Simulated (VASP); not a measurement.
# GaP (R-3m) in VASP: further runs

The runs below take GaP through relaxation of shape and atoms at fixed volume, single point, with PBE.

Program: VASP 6.6.1. These are calculated values, not measurements. Logs are shortened: lines on timing, memory, paths and dates and some standing lists are left out, and cuts for length are marked.

### 1 The cell of the first run

The structure is trigonal, space group R-3m (No. 166). The conventional cell has a = 4.014 Å, b = 4.014 Å, c = 19.884 Å, α = 90.00°, β = 90.00°, γ = 120.00°. Ga (site symmetry 3m) has 3 P at 2.48 Å and 1 Ga at 2.58 Å within 3.3 Å. Within 3.0 Å of P (site symmetry 3m) lie 1 P at 2.27 Å and 3 Ga at 2.48 Å.

### 2 Relaxation of shape and atoms at fixed volume, PBE (23.13 Å³/atom)

INCAR

```
PREC = Accurate
ENCUT = 600
EDIFF = 1E-7
ISMEAR = 0
SIGMA = 0.02
LREAL = F
LASPH = T
NELM = 80
ALGO = Normal
ISIF = 4
LWAVE = F
LCHARG = F
GGA = PE
IBRION = 2
NSW = 50
EDIFFG = -0.01
```

KPOINTS

```
regular mesh
0
Gamma
  9 9 9
```

POSCAR

```
GaP
1.0
    2.0071647776      1.1588371247      6.6281046694
   -2.0071647776      1.1588371247      6.6281046694
    0.0000000000     -2.3176742493      6.6281046694
Ga P
2 2
Direct
    0.4352346631      0.4352346631      0.4352346631
    0.5647653369      0.5647653369      0.5647653369
    0.0572022366      0.0572022366      0.0572022366
    0.9427977634      0.9427977634      0.9427977634
```

Potentials or basis: VASP PAW PBE potentials, release 64 (Ga_d, P).

On the command line:

```console
> cat potpaw_PBE.64/Ga_d/POTCAR potpaw_PBE.64/P/POTCAR > POTCAR
> mpirun -np 1 vasp_std > vasp.out
```

OUTCAR:

```text
PREC = Accurate
   ENCUT = 600
   EDIFF = 1E-7
   ISMEAR = 0
   LREAL = F
   LASPH = T
   NELM = 80
   ISIF = 4
   GGA = PE
   IBRION = 2
   NSW = 50
   EDIFFG = -0.01

 ion  position               nearest neighbor table
   1  0.435  0.435  0.435-   3 2.48   3 2.48   3 2.48   2 2.58
   2  0.565  0.565  0.565-   4 2.48   4 2.48   4 2.48   1 2.58
   3  0.057  0.057  0.057-   4 2.27   1 2.48   1 2.48   1 2.48
   4  0.943  0.943  0.943-   3 2.27   2 2.48   2 2.48   2 2.48

  LATTYP: Found a trigonal (rhomboedric) cell.
 ALAT       =     7.0216369484
 COS(alpha) =     0.8365746932

  Lattice vectors:

 A1 = (   2.0071647776,   1.1588371247,   6.6281046694)
 A2 = (  -2.0071647776,   1.1588371247,   6.6281046694)
 A3 = (   0.0000000000,  -2.3176742493,   6.6281046694)

Analysis of symmetry for initial positions (statically):
=====================================================================
 Subroutine PRICEL returns:
 Original cell was already a primitive cell.

 Routine SETGRP: Setting up the symmetry group for a
 trigonal (rhombohedral) supercell.

 Subroutine GETGRP returns: Found 12 space group operations
 (whereof 12 operations were pure point group operations)
 out of a pool of 12 trial point group operations.

The static configuration has the point symmetry D_3d.

Analysis of symmetry for dynamics (positions and initial velocities):
=====================================================================
 Subroutine PRICEL returns:
 Original cell was already a primitive cell.

 Routine SETGRP: Setting up the symmetry group for a
 trigonal (rhombohedral) supercell.

 Subroutine GETGRP returns: Found 12 space group operations
 (whereof 12 operations were pure point group operations)
 out of a pool of 12 trial point group operations.

The dynamic configuration has the point symmetry D_3d.

 Subroutine INISYM returns: Found 12 space group operations
 (whereof 12 operations are pure point group operations),
 and found     1 'primitive' translations

----------------------------------------------------------------------------------------

                                     Primitive cell

  volume of cell :      92.5009

  direct lattice vectors                    reciprocal lattice vectors
     2.007164778  1.158837125  6.628104669     0.249107600  0.143822340  0.050290898
    -2.007164778  1.158837125  6.628104669    -0.249107600  0.143822340  0.050290898
     0.000000000 -2.317674249  6.628104669     0.000000000 -0.287644680  0.050290898

  length of vectors
     7.021636948  7.021636948  7.021636948     0.292007938  0.292007938  0.292007938

  position of ions in fractional coordinates (direct lattice)
     0.435234663  0.435234663  0.435234663
     0.564765337  0.564765337  0.564765337
     0.057202237  0.057202237  0.057202237
     0.942797763  0.942797763  0.942797763

  ion indices of the primitive-cell ions
   primitive index   ion index
                 1           1
                 2           2
                 3           3
                 4           4

----------------------------------------------------------------------------------------

 KPOINTS: regular mesh

Automatic generation of k-mesh.
 Grid dimensions read from file:
 generate k-points for:    9    9    9

 Generating k-lattice:

  Cartesian coordinates                     Fractional coordinates (reciprocal lattice)
     0.027678622  0.015980260  0.005587878     0.111111111  0.000000000  0.000000000
    -0.027678622  0.015980260  0.005587878     0.000000000  0.111111111  0.000000000
     0.000000000 -0.031960520  0.005587878     0.000000000  0.000000000  0.111111111

  Length of vectors
     0.032445326  0.032445326  0.032445326

  Shift w.r.t. Gamma in fractional coordinates (k-lattice)
     0.000000000  0.000000000  0.000000000

 Subroutine IBZKPT returns following result:
 ===========================================

 Found     85 irreducible k-points:

 Following reciprocal coordinates:
            Coordinates               Weight
  0.000000  0.000000  0.000000      1.000000
  0.111111 -0.000000  0.000000      6.000000
  0.222222 -0.000000  0.000000      6.000000
  0.333333  0.000000  0.000000      6.000000
  0.444444 -0.000000  0.000000      6.000000
  0.111111  0.111111  0.000000      6.000000
[... 16 lines left out ...]
 -0.333333  0.333333  0.000000      6.000000
  0.444444  0.444444  0.000000      6.000000
 [... further k-points ...]
   k-points           NKPTS =     85   k-points in BZ     NKDIM =     85   number of bands    NBANDS=     22
   number of dos      NEDOS =    301   number of ions     NIONS =      4
   total plane-waves  NPLWV = 175616
   dimension x,y,z NGX =    56 NGY =   56 NGZ =   56
   dimension x,y,z NGXF=   112 NGYF=  112 NGZF=  112
   ions per type =               2   2
   NGX,Y,Z   is equivalent  to a cutoff of  13.26, 13.26, 13.26 a.u.
   NGXF,Y,Z  is equivalent  to a cutoff of  26.52, 26.52, 26.52 a.u.
 SYSTEM =  unknown system
   PREC   = accura    normal or accurate (medium, high low for compatibility)
   ISTART =      0    job   : 0-new  1-cont  2-samecut
   ICHARG =      2    charge: 1-file 2-atom 10-const
   ISPIN  =      1    spin polarized calculation?
   LNONCOLLINEAR =      F non collinear calculations
   LSORBIT =      F    spin-orbit coupling
   LASPH  =      T    aspherical Exc in radial PAW
   ENCUT  =  600.0 eV  44.10 Ry    6.64 a.u.  14.02 14.02 14.02*2*pi/ulx,y,z
   NELM   =     80;   NELMIN=  2; NELMDL= -5     # of ELM steps
   EDIFF  = 0.1E-06   stopping-criterion for ELM
   LREAL  =      F    real-space projection
   EDIFFG = -.1E-01   stopping-criterion for IOM
   NSW    =     50    number of steps for IOM
   IBRION =      2    ionic relax: 0-MD 1-quasi-New 2-CG
   NFREE  =      1    steps in history (QN), initial steepest desc. (CG)
   ISIF   =      4    stress and relaxation
   ISYM   =      2    0-nonsym 1-usesym 2-fastsym
   POTIM  = 0.5000    time-step for ionic-motion
   TEBEG  =    0.0;   TEEND  =   0.0 temperature during run
   PSTRESS=    0.0 pullay stress
   NELECT =      36.0000    total number of electrons
   NUPDOWN=      -1.0000    fix difference up-down
   EMIN   =  10.00;   EMAX   =-10.00  energy-range for DOS
   EFERMI =   0.00;   METHOD = LEGACY
   ISMEAR =     0;   SIGMA  =   0.02  broadening in eV -4-tet -1-fermi 0-gaus
   EFERMI_NEDOS =   21; number of points for ismear=-14 and -15
   IALGO  =     38    algorithm
   IMIX   =      4    mixing-type and parameters
     AMIX     =   0.40;   BMIX     =  1.00
     AMIX_MAG =   1.60;   BMIX_MAG =  1.00
  volume/ion in A,a.u.               =      23.13       156.06
  Fermi-wavevector in a.u.,A,eV,Ry     =   1.195254  2.258703 19.437730  1.428633
  Thomas-Fermi vector in A             =   2.331224
   LORBIT       =      0    0 simple, 1 ext, 2 COOP (PROOUT), +10 PAW based schemes
   GGA     = PE    functional components
   LHFCALC =     F    Hartree Fock is set to
   AEXX    =    0.0000 exact exchange contribution
   IVDW    =     0    specifies the selected vdW correction
   LEPSILON=     F    determine dielectric tensor
   LRPA    =     F    only Hartree local field effects (RPA)
 conjugate gradient relaxation of ions
 non-spin polarized calculation
 Gauss-broadening in eV      SIGMA  =   0.02
  energy-cutoff  :      600.00
  volume of cell :       92.50
 maximum number of plane-waves:      3105
   NGX = 29   NGY = 29   NGZ = 29

--------------------------------------- Ionic step        1  -------------------------------------------

 number of electron      36.0000001 magnetization

 Free energy of the ion-electron system (eV)
  ---------------------------------------------------
  ext. energy  EPLUGINS =         0.00000000
  ---------------------------------------------------
  free energy    TOTEN  =       -17.58649235 eV

  energy without entropy =      -17.58649235  energy(sigma->0) =      -17.58649235

------------------------ aborting loop because EDIFF is reached ----------------------------------------

  FORCE on cell =-STRESS in cart. coord.  units (eV):
  Direction    XX          YY          ZZ          XY          YZ          ZX
  --------------------------------------------------------------------------------------
  -------------------------------------------------------------------------------------
  Total       -2.9761357     -2.9761357     -3.2973381     -0.0000000     -0.0000000      0.0000000
  in kB      -51.5486483    -51.5486483    -57.1120864     -0.0000000     -0.0000000      0.0000000
  external PRESSURE =     -53.4031277 kB  Pullay stress =       0.0000000 kB
[... 137 lines left out ...]
  energy  without entropy=      -17.5878091211  energy(sigma->0) =      -17.58780912

--------------------------------------- Ionic step        5  -------------------------------------------

 number of electron      36.0000001 magnetization

 Free energy of the ion-electron system (eV)
  ---------------------------------------------------
  ext. energy  EPLUGINS =         0.00000000
  ---------------------------------------------------
  free energy    TOTEN  =       -17.58783045 eV

  energy without entropy =      -17.58783045  energy(sigma->0) =      -17.58783045

 E-fermi :   3.8612     XC(G=0):  -9.2397

 val. band max:        3.7484810626   @ k =   0.0000   0.0000   0.0000
 cond. band min:       4.4729963908   @ k =   0.0000   0.0000   0.0000
 fundamental gap:      0.7245153283
 Fermi energy:         3.8611929627

 k-point     1 :       0.0000    0.0000    0.0000
  band No.  band energies     occupation
      1     -10.8892      2.00000
      2     -10.7927      2.00000
      3     -10.7927      2.00000
      4     -10.7832      2.00000
      5     -10.7832      2.00000
      6     -10.7451      2.00000
[... 574 lines left out ...]
      6     -10.7525      2.00000
[... 14 lines left out ...]
     21       5.5347      0.00000
     22       7.7842      0.00000

 [... further k-points ...]

------------------------ aborting loop because EDIFF is reached ----------------------------------------

  FORCE on cell =-STRESS in cart. coord.  units (eV):
  Direction    XX          YY          ZZ          XY          YZ          ZX
  --------------------------------------------------------------------------------------
  -------------------------------------------------------------------------------------
  Total       -3.0351354     -3.0351354     -3.0245667     -0.0000000     -0.0000000      0.0000000
  in kB      -52.5705622    -52.5705622    -52.3875050     -0.0000000     -0.0000000      0.0000000
  external PRESSURE =     -52.5095431 kB  Pullay stress =       0.0000000 kB
[... 19 lines left out ...]
  FREE ENERGIE OF THE ION-ELECTRON SYSTEM (eV)
  ---------------------------------------------------
  free  energy   TOTEN  =       -17.5878304518 eV

  energy  without entropy=      -17.5878304518  energy(sigma->0) =      -17.58783045

 reached required accuracy - stopping structural energy minimisation
```

Run time: 43 min. Hardware: 1 thread of Intel Xeon 8259CL, shared host; peak memory 0.58 GiB.

Results:

* Free energy: -17.5878 eV
* Energy gained by relaxing: 0.3 meV/atom
* Ionic steps: 5
* Pressure after relaxing: -5.3 GPa
* Band gap on the k mesh: 0.72 eV

Forces on the atoms (eV/Å):
```
Ga   0.000  0.000  0.001
Ga   0.000  0.000 -0.001
P    0.000  0.000 -0.002
P    0.000  0.000  0.002
```

The path:
| step | energy change (eV) | largest force (eV/Å) | pressure (GPa) | volume (Å³) |
| --- | --- | --- | --- | --- |
| 1 | 0.0000 | 0.1238 | -5.34 | 92.50 |
| 2 | -0.0011 | 0.0453 | -5.26 | 92.50 |
| 3 | -0.0011 | 0.0451 | -5.26 | 92.50 |
| 4 | -0.0013 | 0.0138 | -5.25 | 92.50 |
| 5 | -0.0013 | 0.0022 | -5.25 | 92.50 |

Final structure:
```xyz
4
Lattice="2.0089 1.1598 6.6166 -2.0089 1.1598 6.6166 0.0000 -2.3197 6.6166" Properties=species:S:1:pos:R:3 pbc="T T T"
Ga    0.0000    0.0000    8.6340
Ga    0.0000    0.0000   11.2159
P     0.0000    0.0000    1.1288
P     0.0000    0.0000   18.7211
```

Caveat: an odd mesh through Γ misses points on the zone boundary, where band edges can lie.

### 3 Single point, PBE

INCAR

```
PREC = Accurate
ENCUT = 520
EDIFF = 1E-6
ISMEAR = 0
SIGMA = 0.05
LREAL = False
LASPH = True
NELM = 80
ALGO = Normal
ISIF = 2
LWAVE = False
LCHARG = False
GGA = PE
NBANDS = 46
```

KPOINTS

```
Automatic mesh
0
Gamma
  8 4 8
```

POSCAR

```
GaP
1.0
   -3.8845647977      0.0000000000      0.0000000000
    0.0000000000      6.7282635949      0.0000000000
    1.9422823988     -1.1213772658     -6.4350460939
Ga P
4 4
Direct
    0.3466225896      0.7822075299      0.6932451791
    0.8466225896      0.2822075299      0.6932451791
    0.1533774104      0.7177924701      0.3067548209
    0.6533774104      0.2177924701      0.3067548209
    0.9137418974      0.9712472991      0.8274837948
    0.4137418974      0.4712472991      0.8274837948
    0.5862581026      0.5287527009      0.1725162052
    0.0862581026      0.0287527009      0.1725162052
```

Potentials or basis: VASP PAW PBE potentials, release 64 (Ga_d, P).

On the command line:

```console
> cat potpaw_PBE.64/Ga_d/POTCAR potpaw_PBE.64/P/POTCAR > POTCAR
> mpirun -np 1 vasp_std > vasp.out
```

OUTCAR:

```text
PREC = Accurate
   ENCUT = 520
   EDIFF = 1E-6
   ISMEAR = 0
   LREAL = False
   LASPH = True
   NELM = 80
   ISIF = 2
   GGA = PE

 ion  position               nearest neighbor table
   1  0.347  0.782  0.693-   5 2.40   5 2.40   6 2.40   3 2.49
   2  0.847  0.282  0.693-   6 2.40   6 2.40   5 2.40   4 2.49
   3  0.153  0.718  0.307-   7 2.40   7 2.40   8 2.40   1 2.49
   4  0.653  0.218  0.307-   8 2.40   8 2.40   7 2.40   2 2.49
   5  0.914  0.971  0.827-   8 2.22   1 2.40   1 2.40   2 2.40
   6  0.414  0.471  0.827-   7 2.22   2 2.40   2 2.40   1 2.40
   7  0.586  0.529  0.173-   6 2.22   3 2.40   3 2.40   4 2.40
   8  0.086  0.029  0.173-   5 2.22   4 2.40   4 2.40   3 2.40

  LATTYP: Found a base centered monoclinic cell.
 ALAT       =    13.0640430500
 B/A-ratio  =     0.2973478258
 C/A-ratio  =     0.5150215419
 COS(beta)  =    -0.1716738473

  Lattice vectors:

 A1 = (   1.9422823988,  -1.1213772658,  -6.4350460939)
 A2 = (  -1.9422823989,  -1.1213772658,  -6.4350460939)
 A3 = (   0.0000000000,   6.7282635949,   0.0000000000)
[... 206 lines left out ...]
 fundamental gap:      0.8114421339
 Fermi energy:         4.8590121096

 k-point     1 :       0.0000    0.0000    0.0000
  band No.  band energies     occupation
      1     -10.1464      2.00000
      2     -10.1290      2.00000
      3     -10.1200      2.00000
      4     -10.0486      2.00000
      5     -10.0181      2.00000
      6     -10.0181      2.00000
[... 1165 lines left out ...]
     45       9.9929      0.00000
     46      10.0171      0.00000

 [... further k-points ...]

------------------------ aborting loop because EDIFF is reached ----------------------------------------

  FORCE on cell =-STRESS in cart. coord.  units (eV):
  Direction    XX          YY          ZZ          XY          YZ          ZX
  --------------------------------------------------------------------------------------
  -------------------------------------------------------------------------------------
  Total       -0.0012897     -0.0220577     -0.1161474      0.0000000      0.0038540     -0.0000000
  in kB       -0.0122856     -0.2101226     -1.1064274      0.0000000      0.0367136     -0.0000000
  external PRESSURE =      -0.4429452 kB  Pullay stress =       0.0000000 kB

 VOLUME and BASIS-vectors are now :
 -----------------------------------------------------------------------------
  energy-cutoff  :      520.00
  volume of cell :      168.19
      direct lattice vectors                 reciprocal lattice vectors
    -3.884564798  0.000000000  0.000000000    -0.257429095  0.000000000 -0.077699521
     0.000000000  6.728263595  0.000000000     0.000000000  0.148626757 -0.025899840
     1.942282399 -1.121377266 -6.435046094     0.000000000  0.000000000 -0.155399042

 POSITION                                       TOTAL-FORCE (eV/Angst)
 -----------------------------------------------------------------------------------
     -0.00000      4.48551     -4.46106        -0.000000     -0.000891     -0.001048
     -1.94228      1.12138     -4.46106        -0.000000     -0.000891     -0.001048
      0.00000      4.48551     -1.97398         0.000000      0.000891      0.001048
     -1.94228      1.12138     -1.97398         0.000000      0.000891      0.001048
     -1.94228      5.60689     -5.32490        -0.000000      0.001310     -0.038426
     -0.00000      2.24275     -5.32490        -0.000000      0.001310     -0.038426
     -1.94228      3.36413     -1.11015         0.000000     -0.001310      0.038426
     -0.00000      0.00000     -1.11015         0.000000     -0.001310      0.038426
 -----------------------------------------------------------------------------------
    total drift:                               -0.000000      0.000000      0.000000

  FREE ENERGIE OF THE ION-ELECTRON SYSTEM (eV)
  ---------------------------------------------------
  free  energy   TOTEN  =       -35.4761626056 eV

  energy  without entropy=      -35.4761626056  energy(sigma->0) =      -35.47616261
```

OSZICAR:

```text
N       E                     dE             d eps       ncg     rms          rms(c)
DAV:   1     0.635375298866E+03    0.63538E+03   -0.32733E+04  7708   0.228E+03
DAV:   2     0.683880391194E+02   -0.56699E+03   -0.54522E+03  7556   0.609E+02
DAV:   3    -0.296022787440E+02   -0.97990E+02   -0.95042E+02  8398   0.173E+02
DAV:   4    -0.358611476789E+02   -0.62589E+01   -0.62079E+01  9128   0.440E+01
DAV:   5    -0.360667048366E+02   -0.20556E+00   -0.20520E+00  9934   0.763E+00    0.895E+00
DAV:   6    -0.355634572449E+02    0.50325E+00   -0.87789E-01 10690   0.999E+00    0.530E+00
DAV:   7    -0.354726678463E+02    0.90789E-01   -0.58421E-01  8264   0.321E+00    0.149E+00
DAV:   8    -0.354748809340E+02   -0.22131E-02   -0.77282E-02  8914   0.249E+00    0.327E-01
DAV:   9    -0.354754819210E+02   -0.60099E-03   -0.11663E-02  8578   0.874E-01    0.133E-01
DAV:  10    -0.354758981362E+02   -0.41622E-03   -0.20151E-03 10120   0.271E-01    0.542E-02
DAV:  11    -0.354761060576E+02   -0.20792E-03   -0.27093E-04  8278   0.991E-02    0.263E-02
DAV:  12    -0.354761606809E+02   -0.54623E-04   -0.86040E-05  9218   0.415E-02    0.113E-02
DAV:  13    -0.354761622063E+02   -0.15253E-05   -0.96861E-06  7446   0.191E-02    0.154E-03
DAV:  14    -0.354761626056E+02   -0.39937E-06   -0.76323E-07  5818   0.523E-03
   1 F= -.35476163E+02 E0= -.35476163E+02  d E =-.133186E-13
```

Wall time 6.4 min (1 thread of Intel Xeon Platinum 8559C (Emerald Rapids), shared host); peak memory 0.55 GiB.

What came out:

```yaml
Free_energy: -35.4762 eV
Pressure: 0.0 GPa
Largest_force: 0.038 eV/Å
Band_gap_on_the_k_mesh: 0.81 eV
```

Forces in eV/Å, atoms in the order of the input:
```
Ga   0.000 -0.001 -0.001
Ga   0.000 -0.001 -0.001
Ga   0.000  0.001  0.001
Ga   0.000  0.001  0.001
P    0.000  0.001 -0.038
P    0.000  0.001 -0.038
P    0.000 -0.001  0.038
P    0.000 -0.001  0.038
```

Stress tensor (GPa, compression positive):
```
 0.00  0.00  0.00
 0.00 -0.02  0.00
 0.00  0.00 -0.11
```
